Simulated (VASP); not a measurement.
# Si (Cmcm) in VASP: a series of runs

Si is run at these levels: PBE; tasks: single point.

Everything below comes from runs of VASP 6.6.1. Logs are shortened: lines on timing, memory, paths and dates and some standing lists are left out, and cuts for length are marked.

**1. The cell of the first run**

The structure is orthorhombic, space group Cmcm (No. 63). Conventional cell: a = 3.582 Å, b = 7.137 Å, c = 6.365 Å, α = 90.00°, β = 90.00°, γ = 90.00°. Within 3.0 Å of Si (site symmetry m) lie 4 Si at 2.29 to 2.51 Å.

**2. Single point, PBE (engineering shear strain xy +0.0000, strain +e along x and -e along y -0.0700)**

Contents of INCAR:

```
SYSTEM = Si
ALGO = Normal ; EDIFF = 1E-6
ENCUT = 520 ; GGA = PE
ISIF = 2 ; ISMEAR = 0
LASPH = .TRUE. ; LCHARG = .TRUE.
LELF = .TRUE. ; LREAL = .FALSE.
LVHAR = .TRUE. ; LWAVE = .FALSE.
NBANDS = 16 ; NELM = 100
PREC = Accurate ; SIGMA = 0.05
```

Contents of KPOINTS:

```
k-points
0
G
  12 12 6
  0 0 0
```

Contents of POSCAR:

```
Si
1.0
    3.5815064503      0.0000000000      0.0000000000
   -1.7907532251      3.5685944727      0.0000000000
    0.0000000000      0.0000000000      6.3646810974
Si
4
Direct
    0.3333333333      0.6666666667      0.0629320729
    0.6666666667      0.3333333333      0.5629320729
    0.3333333333      0.6666666667      0.4370679271
    0.6666666667      0.3333333333      0.9370679271
```

Potentials or basis: VASP PAW PBE potentials, release 64 (Si).

Run with:

```sh
cat potpaw_PBE.64/Si/POTCAR > POTCAR
mpirun -np 1 vasp_std > vasp.out
```

OUTCAR:

```text
SYSTEM = Si
   EDIFF = 1E-6
   ENCUT = 520
   GGA = PE
   ISIF = 2
   ISMEAR = 0
   LASPH = .TRUE.
   LREAL = .FALSE.
   NELM = 100
   PREC = Accurate

 ion  position               nearest neighbor table
   1  0.333  0.667  0.063-   4 2.29   4 2.29   3 2.38   4 2.51
   2  0.667  0.333  0.563-   3 2.29   3 2.29   4 2.38   3 2.51
   3  0.333  0.667  0.437-   2 2.29   2 2.29   1 2.38   2 2.51
   4  0.667  0.333  0.937-   1 2.29   1 2.29   2 2.38   1 2.51

  LATTYP: Found a base centered orthorhombic cell.
 ALAT       =     3.5815064503
 B/A-ratio  =     1.9927896388
 C/A-ratio  =     1.7770960867

  Lattice vectors:

 A1 = (   1.7907532251,  -3.5685944727,   0.0000000000)
 A2 = (   1.7907532252,   3.5685944727,   0.0000000000)
 A3 = (   0.0000000000,   0.0000000000,   6.3646810974)

Analysis of symmetry for initial positions (statically):
=====================================================================
 Subroutine PRICEL returns:
 Original cell was already a primitive cell.

 Routine SETGRP: Setting up the symmetry group for a
 base centered orthorhombic supercell.

 Subroutine GETGRP returns: Found  8 space group operations
 (whereof  4 operations were pure point group operations)
 out of a pool of  8 trial point group operations.

The static configuration has the point symmetry C_2h.
 The point group associated with its full space group is D_2h.

Analysis of symmetry for dynamics (positions and initial velocities):
=====================================================================
 Subroutine PRICEL returns:
 Original cell was already a primitive cell.

 Routine SETGRP: Setting up the symmetry group for a
 base centered orthorhombic supercell.

 Subroutine GETGRP returns: Found  8 space group operations
 (whereof  4 operations were pure point group operations)
 out of a pool of  8 trial point group operations.

The dynamic configuration has the point symmetry C_2h.
 The point group associated with its full space group is D_2h.

 Subroutine INISYM returns: Found  8 space group operations
 (whereof  4 operations are pure point group operations),
 and found     1 'primitive' translations

----------------------------------------------------------------------------------------

                                     Primitive cell

  volume of cell :      81.3466

  direct lattice vectors                    reciprocal lattice vectors
     3.581506450  0.000000000  0.000000000     0.279212118  0.140111185  0.000000000
    -1.790753225  3.568594473  0.000000000     0.000000000  0.280222370  0.000000000
     0.000000000  0.000000000  6.364681097     0.000000000  0.000000000  0.157117063

  length of vectors
     3.581506450  3.992701294  6.364681097     0.312394863  0.280222370  0.157117063

  position of ions in fractional coordinates (direct lattice)
     0.333333333  0.666666667  0.062932073
     0.666666667  0.333333333  0.562932073
     0.333333333  0.666666667  0.437067927
     0.666666667  0.333333333  0.937067927

  ion indices of the primitive-cell ions
   primitive index   ion index
                 1           1
                 2           2
                 3           3
                 4           4

----------------------------------------------------------------------------------------

 KPOINTS: k-points

Automatic generation of k-mesh.
 Grid dimensions read from file:
 generate k-points for:   12   12    6

 Generating k-lattice:

  Cartesian coordinates                     Fractional coordinates (reciprocal lattice)
     0.023267676  0.011675932  0.000000000     0.083333333  0.000000000  0.000000000
     0.000000000  0.023351864  0.000000000     0.000000000  0.083333333  0.000000000
     0.000000000  0.000000000  0.026186177     0.000000000  0.000000000  0.166666667

  Length of vectors
     0.026032905  0.023351864  0.026186177

  Shift w.r.t. Gamma in fractional coordinates (k-lattice)
     0.000000000  0.000000000  0.000000000

 Subroutine IBZKPT returns following result:
 ===========================================

 Found    172 irreducible k-points:

 Following reciprocal coordinates:
            Coordinates               Weight
  0.000000  0.000000  0.000000      1.000000
  0.083333 -0.000000  0.000000      4.000000
  0.166667  0.000000  0.000000      4.000000
  0.250000  0.000000  0.000000      4.000000
  0.333333  0.000000  0.000000      4.000000
  0.416667  0.000000  0.000000      4.000000
[... 16 lines left out ...]
  0.333333  0.166667  0.000000      4.000000
  0.416667  0.166667  0.000000      4.000000
 [... further k-points ...]
   k-points           NKPTS =    172   k-points in BZ     NKDIM =    172   number of bands    NBANDS=     16
   number of dos      NEDOS =    301   number of ions     NIONS =      4
   total plane-waves  NPLWV =  40320
   dimension x,y,z NGX =    28 NGY =   30 NGZ =   48
   dimension x,y,z NGXF=    56 NGYF=   60 NGZF=   96
   ions per type =               4
   NGX,Y,Z   is equivalent  to a cutoff of  13.00, 12.49, 12.54 a.u.
   NGXF,Y,Z  is equivalent  to a cutoff of  25.99, 24.98, 25.08 a.u.
 SYSTEM =  Si
   PREC   = accura    normal or accurate (medium, high low for compatibility)
   ISTART =      0    job   : 0-new  1-cont  2-samecut
   ICHARG =      2    charge: 1-file 2-atom 10-const
   ISPIN  =      1    spin polarized calculation?
   LNONCOLLINEAR =      F non collinear calculations
   LSORBIT =      F    spin-orbit coupling
   LASPH  =      T    aspherical Exc in radial PAW
   ENCUT  =  520.0 eV  38.22 Ry    6.18 a.u.   6.66  7.42 11.83*2*pi/ulx,y,z
   NELM   =    100;   NELMIN=  2; NELMDL= -5     # of ELM steps
   EDIFF  = 0.1E-05   stopping-criterion for ELM
   LREAL  =      F    real-space projection
   EDIFFG = 0.1E-04   stopping-criterion for IOM
   NSW    =      0    number of steps for IOM
   IBRION =     -1    ionic relax: 0-MD 1-quasi-New 2-CG
   NFREE  =      0    steps in history (QN), initial steepest desc. (CG)
   ISIF   =      2    stress and relaxation
   ISYM   =      2    0-nonsym 1-usesym 2-fastsym
   POTIM  = 0.5000    time-step for ionic-motion
   TEBEG  =    0.0;   TEEND  =   0.0 temperature during run
   PSTRESS=    0.0 pullay stress
   NELECT =      16.0000    total number of electrons
   NUPDOWN=      -1.0000    fix difference up-down
   EMIN   =  10.00;   EMAX   =-10.00  energy-range for DOS
   EFERMI =   0.00;   METHOD = LEGACY
   ISMEAR =     0;   SIGMA  =   0.05  broadening in eV -4-tet -1-fermi 0-gaus
   EFERMI_NEDOS =   21; number of points for ismear=-14 and -15
   IALGO  =     38    algorithm
   IMIX   =      4    mixing-type and parameters
     AMIX     =   0.40;   BMIX     =  1.00
     AMIX_MAG =   1.60;   BMIX_MAG =  1.00
  volume/ion in A,a.u.               =      20.34       137.24
  Fermi-wavevector in a.u.,A,eV,Ry     =   0.952069  1.799149 12.332795  0.906435
  Thomas-Fermi vector in A             =   2.080597
   LORBIT       =      0    0 simple, 1 ext, 2 COOP (PROOUT), +10 PAW based schemes
   GGA     = PE    functional components
   LHFCALC =     F    Hartree Fock is set to
   AEXX    =    0.0000 exact exchange contribution
   IVDW    =     0    specifies the selected vdW correction
   LEPSILON=     F    determine dielectric tensor
   LRPA    =     F    only Hartree local field effects (RPA)
 non-spin polarized calculation
 Gauss-broadening in eV      SIGMA  =   0.05
  energy-cutoff  :      520.00
  volume of cell :       81.35
 maximum number of plane-waves:      2220
   NGX = 13   NGY = 15   NGZ = 23

 number of electron      16.0000001 magnetization

 Free energy of the ion-electron system (eV)
  ---------------------------------------------------
  ext. energy  EPLUGINS =         0.00000000
  ---------------------------------------------------
  free energy    TOTEN  =       -21.23852304 eV

  energy without entropy =      -21.23808534  energy(sigma->0) =      -21.23830419

 E-fermi :   6.0754     XC(G=0):  -9.3511

 val. band max:        6.0576074991   @ k =   0.5000   0.0000   0.1667
 cond. band min:       6.0779850750   @ k =   0.4167   0.0000   0.0000
 fundamental gap:      0.0203775759
 Fermi energy:         6.0754476556

 k-point     1 :       0.0000    0.0000    0.0000
  band No.  band energies     occupation
      1      -6.2274      2.00000
      2      -3.9940      2.00000
      3      -1.2715      2.00000
      4       3.9797      2.00000
      5       4.9017      2.00000
      6       5.5593      2.00000
[... 8 lines left out ...]
     15      11.0005      0.00000
     16      11.1749      0.00000

 k-point     2 :       0.0833   -0.0000    0.0000
  band No.  band energies     occupation
      1      -6.1393      2.00000
      2      -3.9042      2.00000
      3      -1.2198      2.00000
      4       3.6890      2.00000
      5       4.3044      2.00000
      6       5.3008      2.00000
[... 8 lines left out ...]
     15      11.0998      0.00000
     16      11.3209      0.00000

 k-point     3 :       0.1667    0.0000    0.0000
  band No.  band energies     occupation
      1      -5.8768      2.00000
      2      -3.6362      2.00000
      3      -1.0892      2.00000
      4       2.7780      2.00000
      5       3.5969      2.00000
      6       4.2972      2.00000
[... 8 lines left out ...]
     15      10.9087      0.00000
     16      11.3744      0.00000

 k-point     4 :       0.2500    0.0000    0.0000
  band No.  band energies     occupation
      1      -5.4462      2.00000
      2      -3.1943      2.00000
      3      -0.9964      2.00000
      4       1.7185      2.00000
      5       2.9788      2.00000
      6       3.1477      2.00000
[... 8 lines left out ...]
     15      11.4701      0.00000
     16      12.3317      0.00000

 k-point     5 :       0.3333    0.0000    0.0000
  band No.  band energies     occupation
      1      -4.8631      2.00000
      2      -2.5902      2.00000
      3      -1.2605      2.00000
      4       1.1562      2.00000
      5       1.6796      2.00000
      6       2.8181      2.00000
[... 8 lines left out ...]
     15      12.2196      0.00000
     16      12.6636      0.00000

 k-point     6 :       0.4167    0.0000    0.0000
  band No.  band energies     occupation
      1      -4.1774      2.00000
      2      -1.9790      2.00000
      3      -1.8635      2.00000
      4       0.5178      2.00000
      5       1.2445      2.00000
      6       2.5674      2.00000
[... 8 lines left out ...]
     15      12.3962      0.00000
     16      12.9552      0.00000
[... 267 lines left out ...]
 k-point    21 :       0.1667    0.1667    0.0000
  band No.  band energies     occupation
      1      -5.3691      2.00000
      2      -3.1183      2.00000
      3      -1.1877      2.00000
      4       1.4436      2.00000
      5       2.3957      2.00000
      6       2.7335      2.00000
[... 8 lines left out ...]
     15      12.0355      0.00000
     16      12.0653      0.00000

 k-point    22 :       0.2500    0.1667    0.0000
  band No.  band energies     occupation
      1      -4.8334      2.00000
      2      -2.5657      2.00000
      3      -1.4063      2.00000
      4       1.3863      2.00000
      5       1.6296      2.00000
      6       1.8845      2.00000
[... 8 lines left out ...]
     15      12.3804      0.00000
     16      13.1464      0.00000

 k-point    23 :       0.3333    0.1667    0.0000
  band No.  band energies     occupation
      1      -4.1730      2.00000
      2      -1.9450      2.00000
      3      -1.8731      2.00000
      4       0.6888      2.00000
      5       1.2035      2.00000
      6       1.8618      2.00000
[... 8 lines left out ...]
     15      12.4339      0.00000
     16      13.6227      0.00000

 k-point    24 :       0.4167    0.1667    0.0000
  band No.  band energies     occupation
      1      -3.5427      2.00000
      2      -2.5658      2.00000
      3      -1.1731      2.00000
      4      -0.1606      2.00000
      5       1.1706      2.00000
      6       2.0985      2.00000
[... 8 lines left out ...]
     15      12.0259      0.00000
     16      12.5816      0.00000

 [... further k-points ...]

------------------------ aborting loop because EDIFF is reached ----------------------------------------

  FORCE on cell =-STRESS in cart. coord.  units (eV):
  Direction    XX          YY          ZZ          XY          YZ          ZX
  --------------------------------------------------------------------------------------
  -------------------------------------------------------------------------------------
  Total        6.7577129     -4.7178214     -0.0375183     -0.0000000      0.0000000      0.0000000
  in kB      133.0977572    -92.9207042     -0.7389479     -0.0000000      0.0000000      0.0000000
  external PRESSURE =      13.1460350 kB  Pullay stress =       0.0000000 kB

 VOLUME and BASIS-vectors are now :
 -----------------------------------------------------------------------------
  energy-cutoff  :      520.00
  volume of cell :       81.35
      direct lattice vectors                 reciprocal lattice vectors
     3.581506450  0.000000000  0.000000000     0.279212118  0.140111185  0.000000000
    -1.790753225  3.568594473  0.000000000     0.000000000  0.280222370  0.000000000
     0.000000000  0.000000000  6.364681097     0.000000000  0.000000000  0.157117063

 POSITION                                       TOTAL-FORCE (eV/Angst)
 -----------------------------------------------------------------------------------
     -0.00000      2.37906      0.40054         0.000000      0.868854      0.142703
      1.79075      1.18953      3.58288        -0.000000     -0.868854      0.142703
     -0.00000      2.37906      2.78180         0.000000      0.868854     -0.142703
      1.79075      1.18953      5.96414        -0.000000     -0.868854     -0.142703
 -----------------------------------------------------------------------------------
    total drift:                                0.000000     -0.000000      0.000000

  FREE ENERGIE OF THE ION-ELECTRON SYSTEM (eV)
  ---------------------------------------------------
  free  energy   TOTEN  =       -21.2385230421 eV

  energy  without entropy=      -21.2380853418  energy(sigma->0) =      -21.23830419
```

Run time: 75 s. Hardware: 1 thread of Intel Xeon 6975P-C (Granite Rapids), shared host; peak memory 0.29 GiB.

Results:

```
Free energy            : -21.2385 eV
Pressure               : 1.3 GPa
Largest force          : 0.880 eV/Å
Band gap on the k mesh : zero (bands 8 and 9 overlap by 0.28 eV)
```

Forces in eV/Å, atoms in the order of the input:
```
Si   0.000  0.869  0.143
Si   0.000 -0.869  0.143
Si   0.000  0.869 -0.143
Si   0.000 -0.869 -0.143
```

Caveat: the cell differs from its parent crystal (engineering shear strain xy +0.0000, strain +e along x and -e along y -0.0700); the stress differs along the axes, from -9 to 13 GPa; semilocal functionals underestimate gaps, and a narrow one can read as zero.

**3. Single point, PBE (engineering shear strain xy +0.0000, strain +e along x and -e along y +0.0700)**

Contents of INCAR:

```
SYSTEM = Si
  ALGO = Normal
  EDIFF = 1E-7
  ENCUT = 520
  GGA = PE
  ISIF = 2
  ISMEAR = 0
  LASPH = .True.
  LCHARG = .False.
  LREAL = .False.
  LWAVE = .False.
  NBANDS = 16
  NELM = 60
  PREC = Accurate
  SIGMA = 0.05
```

Contents of KPOINTS:

```
k-points
0
Gamma
  12 12 6
  0 0 0
```

Changes to POSCAR since step 2:

```diff
@@ -2,4 +2,4 @@
 1.0
-    3.5815064503      0.0000000000      0.0000000000
-   -1.7907532251      3.5685944727      0.0000000000
+    4.1206579589      0.0000000000      0.0000000000
+   -2.0603289794      3.1016755697      0.0000000000
     0.0000000000      0.0000000000      6.3646810974
```

Potentials or basis: VASP PAW PBE potentials, release 64 (Si).

Run with:

```sh
cat potpaw_PBE.64/Si/POTCAR > POTCAR
mpirun -np 1 vasp_std > vasp.out
```

It took 73 s on 1 thread of Intel Xeon 6975P-C (Granite Rapids), shared host; peak memory 0.29 GiB.

Results (log left out):

- Free energy: -21.2207 eV
- Pressure: 1.5 GPa
- Largest force: 1.429 eV/Å
- Band gap on the k mesh: zero (bands 8 and 9 overlap by 0.51 eV)

Forces on the atoms (eV/Å):
```
Si   0.000 -1.415  0.200
Si   0.000  1.415  0.200
Si   0.000 -1.415 -0.200
Si   0.000  1.415 -0.200
```

Stress tensor (GPa, compression positive):
```
-10.02   0.00   0.00
  0.00  14.33   0.00
  0.00   0.00   0.15
```

Levels at points of the mesh, in eV from the Fermi level:
| k point | band 5 | band 6 | band 7 | band 8 | band 9 | band 10 | band 11 | band 12 |
| --- | --- | --- | --- | --- | --- | --- | --- | --- |
| (0.00, 0.00, 0.00) | -1.25 | -0.18 | 0.04 | 0.28 | 0.66 | 1.53 | 2.36 | 2.87 |
| (0.50, 0.00, 0.00) | -4.60 | -2.93 | -2.23 | -0.83 | 1.09 | 3.05 | 3.17 | 3.63 |
| (0.00, 0.50, 0.00) | -4.24 | -3.64 | -2.87 | -1.99 | -0.23 | 1.39 | 2.53 | 2.97 |
| (0.00, 0.00, 0.50) | -0.92 | -0.92 | -0.59 | -0.59 | 1.50 | 1.50 | 2.44 | 2.44 |
| (0.50, 0.00, 0.50) | -2.46 | -2.46 | -1.71 | -1.71 | 1.36 | 1.36 | 1.97 | 1.97 |
| (0.00, 0.50, 0.50) | -3.00 | -3.00 | -2.18 | -2.18 | 0.26 | 0.26 | 1.91 | 1.91 |

Caveat: the cell differs from its parent crystal (engineering shear strain xy +0.0000, strain +e along x and -e along y +0.0700); the stress differs along the axes, from -10 to 14 GPa; semilocal functionals underestimate gaps, and a narrow one can read as zero; forces of over 1 eV/Å act on the atoms, so gaps and moduli don't describe the material at rest.

The gap in the log of VASP goes by the Fermi energy; the results here count the filled bands.